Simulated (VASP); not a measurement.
# Hf (Im-3m) in VASP: notebook

Runs on Hf. Level: PBE. Tasks: single point, relaxation of cell and atoms.

Everything below comes from runs of VASP 6.6.1. Logs are shortened: lines on timing, memory, paths and dates and some standing lists are left out, and cuts for length are marked.

### 1 The cell of the first run

Symmetry: Im-3m, No. 229, cubic system. Conventional cell: a = 3.545 Å, b = 3.545 Å, c = 3.545 Å, α = 90.00°, β = 90.00°, γ = 90.00°. Hf (site symmetry m-3m) has 14 Hf at 3.07 to 3.55 Å within 4.0 Å.

This isn't the form of Hf at room conditions, which is hcp.

### 2 Single point, PBE

INCAR

```
SYSTEM = Hf
  ALGO = Fast
  EDIFF = 1E-6
  ENCUT = 520
  GGA = PE
  ISIF = 2
  ISMEAR = 0
  LASPH = .True.
  LCHARG = .True.
  LELF = .True.
  LREAL = .False.
  LVHAR = .True.
  LWAVE = .False.
  NBANDS = 11
  NELM = 100
  PREC = Accurate
  SIGMA = 0.1
```

KPOINTS

```
k-points
0
Gamma
  16 16 16
  0 0 0
```

POSCAR

```
Hf
1.0
   -1.7727430697      1.7727430697      1.7727430697
    1.7727430697     -1.7727430697      1.7727430697
    1.7727430697      1.7727430697     -1.7727430697
Hf
1
Direct
    0.0000000000      0.0000000000      0.0000000000
```

Potentials or basis: VASP PAW PBE potentials, release 64 (Hf_pv).

Launch:

```
$ cat potpaw_PBE.64/Hf_pv/POTCAR > POTCAR
$ mpirun -np 1 vasp_std > vasp.out
```

OUTCAR:

```text
SYSTEM = Hf
   EDIFF = 1E-6
   ENCUT = 520
   GGA = PE
   ISIF = 2
   ISMEAR = 0
   LASPH = .True.
   LREAL = .False.
   NELM = 100
   PREC = Accurate

 ion  position               nearest neighbor table
   1  0.000  0.000  0.000-

  LATTYP: Found a body centered cubic cell.
 ALAT       =     3.5454861394

  Lattice vectors:

 A1 = (  -1.7727430697,   1.7727430697,   1.7727430697)
 A2 = (   1.7727430697,  -1.7727430697,   1.7727430697)
 A3 = (   1.7727430697,   1.7727430697,  -1.7727430697)

Analysis of symmetry for initial positions (statically):
=====================================================================
 Subroutine PRICEL returns:
 Original cell was already a primitive cell.

 Routine SETGRP: Setting up the symmetry group for a
 body centered cubic supercell.

 Subroutine GETGRP returns: Found 48 space group operations
 (whereof 48 operations were pure point group operations)
 out of a pool of 48 trial point group operations.

The static configuration has the point symmetry O_h .

Analysis of symmetry for dynamics (positions and initial velocities):
=====================================================================
 Subroutine PRICEL returns:
 Original cell was already a primitive cell.

 Routine SETGRP: Setting up the symmetry group for a
 body centered cubic supercell.

 Subroutine GETGRP returns: Found 48 space group operations
 (whereof 48 operations were pure point group operations)
 out of a pool of 48 trial point group operations.

The dynamic configuration has the point symmetry O_h .

 Subroutine INISYM returns: Found 48 space group operations
 (whereof 48 operations are pure point group operations),
 and found     1 'primitive' translations

----------------------------------------------------------------------------------------

                                     Primitive cell

  volume of cell :      22.2842

  direct lattice vectors                    reciprocal lattice vectors
    -1.772743070  1.772743070  1.772743070     0.000000000  0.282048769  0.282048769
     1.772743070 -1.772743070  1.772743070     0.282048769  0.000000000  0.282048769
     1.772743070  1.772743070 -1.772743070     0.282048769  0.282048769  0.000000000

  length of vectors
     3.070481065  3.070481065  3.070481065     0.398877194  0.398877194  0.398877194

  position of ions in fractional coordinates (direct lattice)
     0.000000000  0.000000000  0.000000000

  ion indices of the primitive-cell ions
   primitive index   ion index
                 1           1

----------------------------------------------------------------------------------------

 KPOINTS: k-points

Automatic generation of k-mesh.
 Grid dimensions read from file:
 generate k-points for:   16   16   16

 Generating k-lattice:

  Cartesian coordinates                     Fractional coordinates (reciprocal lattice)
     0.000000000  0.017628048  0.017628048     0.062500000  0.000000000  0.000000000
     0.017628048  0.000000000  0.017628048     0.000000000  0.062500000  0.000000000
     0.017628048  0.017628048  0.000000000     0.000000000  0.000000000  0.062500000

  Length of vectors
     0.024929825  0.024929825  0.024929825

  Shift w.r.t. Gamma in fractional coordinates (k-lattice)
     0.000000000  0.000000000  0.000000000

 Subroutine IBZKPT returns following result:
 ===========================================

 Found    145 irreducible k-points:

 Following reciprocal coordinates:
            Coordinates               Weight
  0.000000  0.000000  0.000000      1.000000
  0.062500  0.000000  0.000000     12.000000
  0.125000  0.000000  0.000000     12.000000
  0.187500  0.000000  0.000000     12.000000
  0.250000  0.000000  0.000000     12.000000
  0.312500  0.000000  0.000000     12.000000
[... 16 lines left out ...]
  0.187500  0.187500  0.000000     24.000000
  0.250000  0.187500  0.000000     48.000000
 [... further k-points ...]
   k-points           NKPTS =    145   k-points in BZ     NKDIM =    145   number of bands    NBANDS=     11
   number of dos      NEDOS =    301   number of ions     NIONS =      1
   total plane-waves  NPLWV =  13824
   dimension x,y,z NGX =    24 NGY =   24 NGZ =   24
   dimension x,y,z NGXF=    48 NGYF=   48 NGZF=   48
   ions per type =               1
   NGX,Y,Z   is equivalent  to a cutoff of  12.99, 12.99, 12.99 a.u.
   NGXF,Y,Z  is equivalent  to a cutoff of  25.99, 25.99, 25.99 a.u.
 SYSTEM =  Hf
   PREC   = accura    normal or accurate (medium, high low for compatibility)
   ISTART =      0    job   : 0-new  1-cont  2-samecut
   ICHARG =      2    charge: 1-file 2-atom 10-const
   ISPIN  =      1    spin polarized calculation?
   LNONCOLLINEAR =      F non collinear calculations
   LSORBIT =      F    spin-orbit coupling
   LASPH  =      T    aspherical Exc in radial PAW
   ENCUT  =  520.0 eV  38.22 Ry    6.18 a.u.   5.71  5.71  5.71*2*pi/ulx,y,z
   NELM   =    100;   NELMIN=  2; NELMDL= -5     # of ELM steps
   EDIFF  = 0.1E-05   stopping-criterion for ELM
   LREAL  =      F    real-space projection
   EDIFFG = 0.1E-04   stopping-criterion for IOM
   NSW    =      0    number of steps for IOM
   IBRION =     -1    ionic relax: 0-MD 1-quasi-New 2-CG
   NFREE  =      0    steps in history (QN), initial steepest desc. (CG)
   ISIF   =      2    stress and relaxation
   ISYM   =      2    0-nonsym 1-usesym 2-fastsym
   POTIM  = 0.5000    time-step for ionic-motion
   TEBEG  =    0.0;   TEEND  =   0.0 temperature during run
   PSTRESS=    0.0 pullay stress
   NELECT =      10.0000    total number of electrons
   NUPDOWN=      -1.0000    fix difference up-down
   EMIN   =  10.00;   EMAX   =-10.00  energy-range for DOS
   EFERMI =   0.00;   METHOD = LEGACY
   ISMEAR =     0;   SIGMA  =   0.10  broadening in eV -4-tet -1-fermi 0-gaus
   EFERMI_NEDOS =   21; number of points for ismear=-14 and -15
   IALGO  =     68    algorithm
   IMIX   =      4    mixing-type and parameters
     AMIX     =   0.40;   BMIX     =  1.00
     AMIX_MAG =   1.60;   BMIX_MAG =  1.00
  volume/ion in A,a.u.               =      22.28       150.38
  Fermi-wavevector in a.u.,A,eV,Ry     =   1.253360  2.368506 21.373533  1.570910
  Thomas-Fermi vector in A             =   2.387216
   LORBIT       =      0    0 simple, 1 ext, 2 COOP (PROOUT), +10 PAW based schemes
   GGA     = PE    functional components
   LHFCALC =     F    Hartree Fock is set to
   AEXX    =    0.0000 exact exchange contribution
   IVDW    =     0    specifies the selected vdW correction
   LEPSILON=     F    determine dielectric tensor
   LRPA    =     F    only Hartree local field effects (RPA)
 non-spin polarized calculation
 RMM-DIIS sequential band-by-band and
 Gauss-broadening in eV      SIGMA  =   0.10
  energy-cutoff  :      520.00
  volume of cell :       22.28
 maximum number of plane-waves:       616
   NGX = 11   NGY = 11   NGZ = 11

 number of electron      10.0000001 magnetization

 Free energy of the ion-electron system (eV)
  ---------------------------------------------------
  ext. energy  EPLUGINS =         0.00000000
  ---------------------------------------------------
  free energy    TOTEN  =        -9.74907147 eV

  energy without entropy =       -9.74159162  energy(sigma->0) =       -9.74533155

 E-fermi :   4.5989     XC(G=0): -11.3007

 val. band max:        4.5869150101   @ k =   0.2500   0.2500   0.0000
 cond. band min:       4.6209982950   @ k =   0.3125   0.0000   0.0000
 fundamental gap:      0.0340832849
 Fermi energy:         4.5988583481

 k-point     1 :       0.0000    0.0000    0.0000
  band No.  band energies     occupation
      1     -25.2149      2.00000
      2     -25.2149      2.00000
      3     -25.2149      2.00000
      4      -2.4474      2.00000
      5       6.1360      0.00000
      6       6.1360      0.00000
      7       6.1360      0.00000
      8       8.9270      0.00000
      9       8.9270      0.00000
     10      17.9057      0.00000
     11      17.9057      0.00000

 k-point     2 :       0.0625    0.0000    0.0000
  band No.  band energies     occupation
      1     -25.2488      2.00000
      2     -25.2254      2.00000
      3     -25.2150      2.00000
      4      -2.3019      2.00000
      5       6.0324      0.00000
      6       6.0966      0.00000
      7       6.2789      0.00000
      8       8.7572      0.00000
      9       8.9249      0.00000
     10      18.0473      0.00000
     11      18.2014      0.00000

 k-point     3 :       0.1250    0.0000    0.0000
  band No.  band energies     occupation
      1     -25.3440      2.00000
      2     -25.2553      2.00000
      3     -25.2154      2.00000
      4      -1.8807      2.00000
      5       5.7547      0.00000
      6       5.9285      0.00000
      7       6.7032      0.00000
      8       8.4460      0.00000
      9       8.9306      0.00000
     10      18.3772      0.00000
     11      18.9470      0.00000

 k-point     4 :       0.1875    0.0000    0.0000
  band No.  band energies     occupation
      1     -25.4836      2.00000
      2     -25.2996      2.00000
      3     -25.2161      2.00000
      4      -1.2319      2.00000
      5       5.3778      0.00000
      6       5.5733      0.00000
      7       7.3938      0.00000
      8       8.3121      0.00000
      9       8.9724      0.00000
     10      17.8810      0.00000
     11      18.5365      0.00000
[... 239 lines left out ...]
 k-point    22 :       0.4375    0.1250    0.0000
  band No.  band energies     occupation
      1     -26.0025      2.00000
      2     -25.5246      2.00000
      3     -25.2629      2.00000
      4       1.6463      2.00000
      5       4.1304      2.00000
      6       5.2305      0.00000
      7       8.5772      0.00000
      8       9.9111      0.00000
      9      12.6795      0.00000
     10      14.0714      0.00000
     11      15.9874      0.00000

 k-point    23 :       0.1875    0.1875    0.0000
  band No.  band energies     occupation
      1     -25.7832      2.00000
      2     -25.4142      2.00000
      3     -25.2748      2.00000
      4       0.6950      2.00000
      5       4.4181      1.98944
      6       4.7701      0.01542
      7       8.1276      0.00000
      8       9.6056      0.00000
      9       9.9039      0.00000
     10      16.8749      0.00000
     11      19.1983      0.00000

 k-point    24 :       0.2500    0.1875    0.0000
  band No.  band energies     occupation
      1     -25.8657      2.00000
      2     -25.4835      2.00000
      3     -25.2856      2.00000
      4       1.4356      2.00000
      5       4.1432      2.00000
      6       4.6447      0.51639
      7       8.3441      0.00000
      8       9.6543      0.00000
      9      11.0847      0.00000
     10      15.6440      0.00000
     11      18.2506      0.00000

 [... further k-points ...]
[... 5 lines left out ...]
  --------------------------------------------------------------------------------------
  -------------------------------------------------------------------------------------
  Total       -0.0552367     -0.0552367     -0.0552367     -0.0000000     -0.0000000     -0.0000000
  in kB       -3.9713750     -3.9713750     -3.9713750     -0.0000000     -0.0000000     -0.0000000
  external PRESSURE =      -3.9713750 kB  Pullay stress =       0.0000000 kB

 VOLUME and BASIS-vectors are now :
 -----------------------------------------------------------------------------
  energy-cutoff  :      520.00
  volume of cell :       22.28
      direct lattice vectors                 reciprocal lattice vectors
    -1.772743070  1.772743070  1.772743070     0.000000000  0.282048769  0.282048769
     1.772743070 -1.772743070  1.772743070     0.282048769  0.000000000  0.282048769
     1.772743070  1.772743070 -1.772743070     0.282048769  0.282048769  0.000000000

 POSITION                                       TOTAL-FORCE (eV/Angst)
 -----------------------------------------------------------------------------------
      0.00000      0.00000      0.00000         0.000000      0.000000      0.000000
 -----------------------------------------------------------------------------------
    total drift:                                0.000000      0.000000     -0.000000

  FREE ENERGIE OF THE ION-ELECTRON SYSTEM (eV)
  ---------------------------------------------------
  free  energy   TOTEN  =        -9.7490714721 eV

  energy  without entropy=       -9.7415916244  energy(sigma->0) =       -9.74533155
```

Run time: 63 s. Hardware: 1 thread of Intel Xeon 8259CL, shared host; peak memory 0.16 GiB.

What came out:

| Quantity | Value |
| --- | --- |
| Free energy | -9.7491 eV |
| Pressure | -0.4 GPa |
| Band gap on the k mesh | zero (bands 5 and 6 overlap by 2.28 eV) |

Caveat: spin-orbit coupling is left out, which moves the levels of the heavy elements.

### 3 Relaxation of cell and atoms, PBE

INCAR

```
PREC = Accurate
ENCUT = 600
EDIFF = 1E-7
ISMEAR = 0
SIGMA = 0.1
LREAL = F
LASPH = T
NELM = 100
ALGO = Fast
ISIF = 3
LWAVE = F
LCHARG = F
GGA = PE
IBRION = 2
NSW = 80
EDIFFG = -0.01
```

KPOINTS

```
Automatic mesh
0
Gamma
  16 16 16
```

POSCAR is that of step 2.

Potentials or basis: VASP PAW PBE potentials, release 64 (Hf_pv).

Launch:

```
$ cat potpaw_PBE.64/Hf_pv/POTCAR > POTCAR
$ mpirun -np 1 vasp_std > vasp.out
```

OUTCAR:

```text
PREC = Accurate
   ENCUT = 600
   EDIFF = 1E-7
   ISMEAR = 0
   LREAL = F
   LASPH = T
   NELM = 100
   ISIF = 3
   GGA = PE
   IBRION = 2
   NSW = 80
   EDIFFG = -0.01

 ion  position               nearest neighbor table
   1  0.000  0.000  0.000-

  LATTYP: Found a body centered cubic cell.
 ALAT       =     3.5454861394

  Lattice vectors:

 A1 = (  -1.7727430697,   1.7727430697,   1.7727430697)
 A2 = (   1.7727430697,  -1.7727430697,   1.7727430697)
 A3 = (   1.7727430697,   1.7727430697,  -1.7727430697)

Analysis of symmetry for initial positions (statically):
=====================================================================
 Subroutine PRICEL returns:
[... 256 lines left out ...]
 fundamental gap:      0.0270126159
 Fermi energy:         4.6270252695

 k-point     1 :       0.0000    0.0000    0.0000
  band No.  band energies     occupation
      1     -25.1700      2.00000
      2     -25.1700      2.00000
      3     -25.1700      2.00000
      4      -2.4327      2.00000
      5       6.1673      0.00000
      6       6.1673      0.00000
      7       6.1673      0.00000
      8       8.9706      0.00000
      9       8.9706      0.00000
[... 265 lines left out ...]
 k-point    24 :       0.2500    0.1875    0.0000
  band No.  band energies     occupation
      1     -25.8300      2.00000
      2     -25.4424      2.00000
      3     -25.2417      2.00000
      4       1.4608      2.00000
      5       4.1665      2.00000
      6       4.6717      0.52778
      7       8.3852      0.00000
      8       9.7045      0.00000
      9      11.1429      0.00000

 [... further k-points ...]

------------------------ aborting loop because EDIFF is reached ----------------------------------------

  FORCE on cell =-STRESS in cart. coord.  units (eV):
  Direction    XX          YY          ZZ          XY          YZ          ZX
  --------------------------------------------------------------------------------------
  -------------------------------------------------------------------------------------
  Total       -0.0006628     -0.0006628     -0.0006628     -0.0000000      0.0000000     -0.0000000
  in kB       -0.0478519     -0.0478519     -0.0478519     -0.0000000      0.0000000     -0.0000000
  external PRESSURE =      -0.0478519 kB  Pullay stress =       0.0000000 kB
[... 16 lines left out ...]
  FREE ENERGIE OF THE ION-ELECTRON SYSTEM (eV)
  ---------------------------------------------------
  free  energy   TOTEN  =        -9.7493358849 eV

  energy  without entropy=       -9.7419417148  energy(sigma->0) =       -9.74563880

 reached required accuracy - stopping structural energy minimisation
```

It took 4.5 min on 1 thread of Intel Xeon 8259CL, shared host; peak memory 0.19 GiB.

What came out:

```yaml
Free_energy: -9.7493 eV
Relaxed_volume: 22.19 Å³/atom
Relaxed_cell: a = 3.066 Å, b = 3.066 Å, c = 3.066 Å, α = 109.47°, β = 109.47°, γ = 109.47°
Space_group_after_relaxing_to_0.1_Å: Im-3m (No. 229)
Energy_gained_by_relaxing: 0.1 meV/atom
Ionic_steps: 3
Pressure_after_relaxing: 0.0 GPa
Band_gap_on_the_k_mesh: zero (bands 5 and 6 overlap by 2.28 eV)
```

Step by step:
```tsv
step	energy change (eV)	largest force (eV/Å)	pressure (GPa)	volume (Å³)
1	0.0000	0.0000	-0.42	22.28
2	0.0000	0.0000	0.48	22.10
3	-0.0001	0.0000	0.00	22.19
```

Final structure:
```
Hf
1.0
    -1.77029    1.77029    1.77029
     1.77029   -1.77029    1.77029
     1.77029    1.77029   -1.77029
Hf
1
Direct
  0.00000 0.00000 0.00000
```

Caveat: spin-orbit coupling is left out, which moves the levels of the heavy elements.
